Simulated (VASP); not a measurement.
# SiC (Cc) in VASP: single point with PBE

Aim: the single point of SiC with PBE.

Program: VASP 6.6.1. These are calculated values, not measurements. Logs are shortened: lines on timing, memory, paths and dates and some standing lists are left out, and cuts for length are marked.

### 1 The cell of the first run

The typed cell holds 32 atoms: a = 6.188 Å, b = 6.188 Å, c = 10.129 Å, α = 90.00°, β = 90.00°, γ = 120.00°.

### 2 Single point, PBE

INCAR reads:

```
ALGO = Normal
EDIFF = 1E-6
ENCUT = 600
GGA = PE
GGA_COMPAT = F
ISIF = 2
ISMEAR = -1
LASPH = T
LCHARG = F
LREAL = Auto
LWAVE = F
NBANDS = 86
NELM = 120
PREC = Accurate
SIGMA = 0.01
```

KPOINTS reads:

```
k-points
0
Gamma
  1 1 1
```

POSCAR reads:

```
SiC
1.0
    6.1879230300      0.0000000560      0.0000000000
   -3.0939615635      5.3588985120      0.0000000000
    0.0000000000      0.0000000000     10.1287833600
Si C
16 16
Direct
    0.3345560031      0.1657347391      0.9375825938
    0.1657347391      0.3345560031      0.4375825938
    0.0009730856     -0.0013528576      0.6875852558
   -0.0013528576      0.0009730856      0.1875852558
    0.3345560031      0.6657347391      0.9375825938
    0.1657347391      0.8345560031      0.4375825938
    0.0009730856      0.4986471424      0.6875852558
   -0.0013528576      0.5009730856      0.1875852558
    0.8345560031      0.1657347391      0.9375825938
    0.6657347391      0.3345560031      0.4375825938
    0.5009730856     -0.0013528576      0.6875852558
    0.4986471424      0.0009730856      0.1875852558
    0.8345560031      0.6657347391      0.9375825938
    0.6657347391      0.8345560031      0.4375825938
    0.5009730856      0.4986471424      0.6875852558
    0.4986471424      0.5009730856      0.1875852558
    0.3351524243      0.1645612033      0.7501249659
    0.1645612033      0.3351524243      0.2501249659
   -0.0001747041      0.0005501062      0.5007061845
    0.0005501062     -0.0001747041      0.0007061845
    0.3351524243      0.6645612033      0.7501249659
    0.1645612033      0.8351524243      0.2501249659
   -0.0001747041      0.5005501062      0.5007061845
    0.0005501062      0.4998252959      0.0007061845
    0.8351524243      0.1645612033      0.7501249659
    0.6645612033      0.3351524243      0.2501249659
    0.4998252959      0.0005501062      0.5007061845
    0.5005501062     -0.0001747041      0.0007061845
    0.8351524243      0.6645612033      0.7501249659
    0.6645612033      0.8351524243      0.2501249659
    0.4998252959      0.5005501062      0.5007061845
    0.5005501062      0.4998252959      0.0007061845
```

Potentials or basis: VASP PAW PBE potentials, release 64 (Si, C).

Run with:

```sh
$ cat potpaw_PBE.64/Si/POTCAR potpaw_PBE.64/C/POTCAR > POTCAR
$ mpirun -np 1 vasp_gam > vasp.out
```

OUTCAR:

```text
EDIFF = 1E-6
   ENCUT = 600
   GGA = PE
   ISIF = 2
   ISMEAR = -1
   LASPH = T
   LREAL = Auto
   NELM = 120
   PREC = Accurate

 ion  position               nearest neighbor table
   1  0.335  0.166  0.938-  28 1.89  17 1.90  20 1.90  32 1.90  12 3.09  13 3.09  13 3.09   5 3.09
                             5 3.09   9 3.09   9 3.09  15 3.10  11 3.10   3 3.10  16 3.10   4 3.11
   2  0.166  0.335  0.438-  23 1.89  18 1.90  19 1.90  31 1.90   7 3.09  14 3.09  14 3.09   6 3.09
                             6 3.09  10 3.09  10 3.09  16 3.10   8 3.10   4 3.10  15 3.10   3 3.11
   3  0.001  0.999  0.688-  25 1.89  19 1.89  29 1.90  17 1.90   6 3.09  15 3.09  15 3.09   7 3.09
                             7 3.09  11 3.09  11 3.09  13 3.10   9 3.10   1 3.10  14 3.10   2 3.11
   4  0.999  0.001  0.188-  22 1.89  20 1.89  30 1.90  18 1.90   9 3.09  16 3.09  16 3.09   8 3.09
                             8 3.09  12 3.09  12 3.09  14 3.10   6 3.10   2 3.10  13 3.10   1 3.11
   5  0.335  0.666  0.938-  32 1.89  21 1.90  24 1.90  28 1.90  16 3.09   9 3.09   9 3.09   1 3.09
                             1 3.09  13 3.09  13 3.09  11 3.10  15 3.10   7 3.10  12 3.10   8 3.11
   6  0.166  0.835  0.438-  19 1.89  22 1.90  23 1.90  27 1.90   3 3.09  10 3.09  10 3.09   2 3.09
                             2 3.09  14 3.09  14 3.09  12 3.10   4 3.10   8 3.10  11 3.10   7 3.11
   7  0.001  0.499  0.688-  29 1.89  23 1.89  25 1.90  21 1.90   2 3.09  11 3.09  11 3.09   3 3.09
                             3 3.09  15 3.09  15 3.09   9 3.10  13 3.10   5 3.10  10 3.10   6 3.11
   8  0.999  0.501  0.188-  18 1.89  24 1.89  26 1.90  22 1.90  13 3.09  12 3.09  12 3.09   4 3.09
                             4 3.09  16 3.09  16 3.09  10 3.10   2 3.10   6 3.10   9 3.10   5 3.11
   9  0.835  0.166  0.938-  20 1.89  25 1.90  28 1.90  24 1.90   4 3.09   5 3.09   5 3.09  13 3.09
[... 38 lines left out ...]
 A1 = (   6.1879230300,   0.0000000560,   0.0000000000)
 A2 = (  -3.0939615635,   5.3588985120,   0.0000000000)
 A3 = (   0.0000000000,   0.0000000000,  10.1287833600)

Analysis of symmetry for initial positions (statically):
=====================================================================
 Subroutine PRICEL returns following result:

  LATTYP: Found a hexagonal cell.
 ALAT       =     3.0939615150
 C/A-ratio  =     3.2737263573

  Lattice vectors:

 A1 = (   3.0939615150,   0.0000000280,   0.0000000000)
 A2 = (  -1.5469807818,   2.6794492560,   0.0000000000)
 A3 = (   0.0000000000,   0.0000000000,  10.1287833600)

   4 primitive cells build up your supercell.

 Routine SETGRP: Setting up the symmetry group for a
 hexagonal supercell.

 Subroutine GETGRP returns: Found  2 space group operations
 (whereof  1 operations were pure point group operations)
 out of a pool of 24 trial point group operations.

The static configuration has the point symmetry C_1 .
 The point group associated with its full space group is C_1h.
[... 124 lines left out ...]
   NELECT =     128.0000    total number of electrons
   NUPDOWN=      -1.0000    fix difference up-down
   EMIN   =  10.00;   EMAX   =-10.00  energy-range for DOS
   EFERMI =   0.00;   METHOD = LEGACY
   ISMEAR =    -1;   SIGMA  =   0.01  broadening in eV -4-tet -1-fermi 0-gaus
   EFERMI_NEDOS =   21; number of points for ismear=-14 and -15
   IALGO  =     38    algorithm
   IMIX   =      4    mixing-type and parameters
     AMIX     =   0.40;   BMIX     =  1.00
     AMIX_MAG =   1.60;   BMIX_MAG =  1.00
  volume/ion in A,a.u.               =      10.50        70.83
  Fermi-wavevector in a.u.,A,eV,Ry     =   1.186913  2.242940 19.167379  1.408763
  Thomas-Fermi vector in A             =   2.323076
   LORBIT       =      0    0 simple, 1 ext, 2 COOP (PROOUT), +10 PAW based schemes
   GGA     = PE    functional components
   LHFCALC =     F    Hartree Fock is set to
   AEXX    =    0.0000 exact exchange contribution
   IVDW    =     0    specifies the selected vdW correction
   LEPSILON=     F    determine dielectric tensor
   LRPA    =     F    only Hartree local field effects (RPA)
 non-spin polarized calculation
  energy-cutoff  :      600.00
  volume of cell :      335.88
 maximum number of plane-waves:      5625
 NGX is ok and might be reduce to    50

 number of electron     128.0000000 magnetization

 Free energy of the ion-electron system (eV)
  ---------------------------------------------------
  ext. energy  EPLUGINS =         0.00000000
  ---------------------------------------------------
  free energy    TOTEN  =      -220.66947509 eV

  energy without entropy =     -220.66947509  energy(sigma->0) =     -220.66947509

 E-fermi :   8.5776     XC(G=0): -11.2112

 val. band max:        8.3314080993   @ k =   0.0000   0.0000   0.0000
 cond. band min:      10.2928557803   @ k =   0.0000   0.0000   0.0000
 fundamental gap:      1.9614476810
 Fermi energy:         8.5776174796

 k-point     1 :       0.0000    0.0000    0.0000
  band No.  band energies     occupation
      1      -7.1965      2.00000
      2      -6.0274      2.00000
      3      -5.9827      2.00000
      4      -3.7947      2.00000
      5      -3.7947      2.00000
      6      -3.7531      2.00000
[... 68 lines left out ...]
     75      12.7742      0.00000
     76      12.7759      0.00000
 [bands above 76 left out]

------------------------ aborting loop because EDIFF is reached ----------------------------------------

  FORCE on cell =-STRESS in cart. coord.  units (eV):
  Direction    XX          YY          ZZ          XY          YZ          ZX
  --------------------------------------------------------------------------------------
  -------------------------------------------------------------------------------------
  Total       17.6636330     16.5690646    -12.7517559     -0.9479239     -0.0115951     -0.0066944
  in kB       84.2583392     79.0370741    -60.8279041     -4.5217480     -0.0553103     -0.0319335
  external PRESSURE =      34.1558364 kB  Pullay stress =       0.0000000 kB

 VOLUME and BASIS-vectors are now :
 -----------------------------------------------------------------------------
  energy-cutoff  :      600.00
  volume of cell :      335.88
      direct lattice vectors                 reciprocal lattice vectors
     6.187923030  0.000000056  0.000000000     0.161605112  0.093302757  0.000000000
    -3.093961564  5.358898512  0.000000000    -0.000000002  0.186605511  0.000000000
     0.000000000  0.000000000 10.128783360     0.000000000  0.000000000  0.098728541

 POSITION                                       TOTAL-FORCE (eV/Angst)
 -----------------------------------------------------------------------------------
      1.55743      0.88816      9.49657        -0.094050      0.052692      0.396120
     -0.00955      1.79285      4.43218         0.092658     -0.055104      0.396120
     -3.08375      5.35165      6.96440         0.080710     -0.032334      0.355835
      6.17654      0.00521      1.90001        -0.068357      0.053730      0.355835
      0.01045      3.56760      9.49657        -0.094050      0.052692      0.396120
     -1.55653      4.47230      4.43218         0.092658     -0.055104      0.396120
[... 24 lines left out ...]
      1.54420      2.68240      5.07154        -0.069947      0.030539     -0.337219
      1.55093      2.67851      0.00715         0.061421     -0.045307     -0.337219
 -----------------------------------------------------------------------------------
    total drift:                               -0.000503     -0.000872      0.024879

  FREE ENERGIE OF THE ION-ELECTRON SYSTEM (eV)
  ---------------------------------------------------
  free  energy   TOTEN  =      -220.6694750905 eV

  energy  without entropy=     -220.6694750905  energy(sigma->0) =     -220.66947509
```

stdout:

```text
POSCAR found type information on POSCAR SiC
 POSCAR found :  2 types and      32 ions
 scaLAPACK will be used
 LDA part: xc-table for (Slater+PW92), standard interpolation
 POSCAR, INCAR and KPOINTS ok, starting setup
 FFT: planning ... GRIDC
 FFT: planning ... GRID_SOFT
 FFT: planning ... GRID
 WAVECAR not read
 entering main loop
```

Run time: 1.7 min. Hardware: 1 thread of Intel Xeon 8481C, shared host; peak memory 0.44 GiB.

What came out:

```yaml
Free_energy: -220.6695 eV
Pressure: 3.4 GPa
Largest_force: 0.451 eV/Å
Band_gap_on_the_k_mesh: 1.96 eV
```

Forces on the atoms (eV/Å):
```
Si  -0.094  0.053  0.396
Si   0.093 -0.055  0.396
Si   0.081 -0.032  0.356
Si  -0.068  0.054  0.356
Si  -0.094  0.053  0.396
Si   0.093 -0.055  0.396
Si   0.081 -0.032  0.356
Si  -0.068  0.054  0.356
Si  -0.094  0.053  0.396
Si   0.093 -0.055  0.396
Si   0.081 -0.032  0.356
Si  -0.068  0.054  0.356
Si  -0.094  0.053  0.396
Si   0.093 -0.055  0.396
Si   0.081 -0.032  0.356
Si  -0.068  0.054  0.356
C   -0.156  0.087 -0.415
C    0.153 -0.091 -0.415
C   -0.070  0.031 -0.337
C    0.061 -0.045 -0.337
C   -0.156  0.087 -0.415
C    0.153 -0.091 -0.415
C   -0.070  0.031 -0.337
C    0.061 -0.045 -0.337
C   -0.156  0.087 -0.415
C    0.153 -0.091 -0.415
C   -0.070  0.031 -0.337
C    0.061 -0.045 -0.337
C   -0.156  0.087 -0.415
C    0.153 -0.091 -0.415
C   -0.070  0.031 -0.337
C    0.061 -0.045 -0.337
```

Caveat: the k points lie up to 1.17 Å⁻¹ apart, too coarse for converged energies, forces and pressures. A k mesh can miss the band edges.
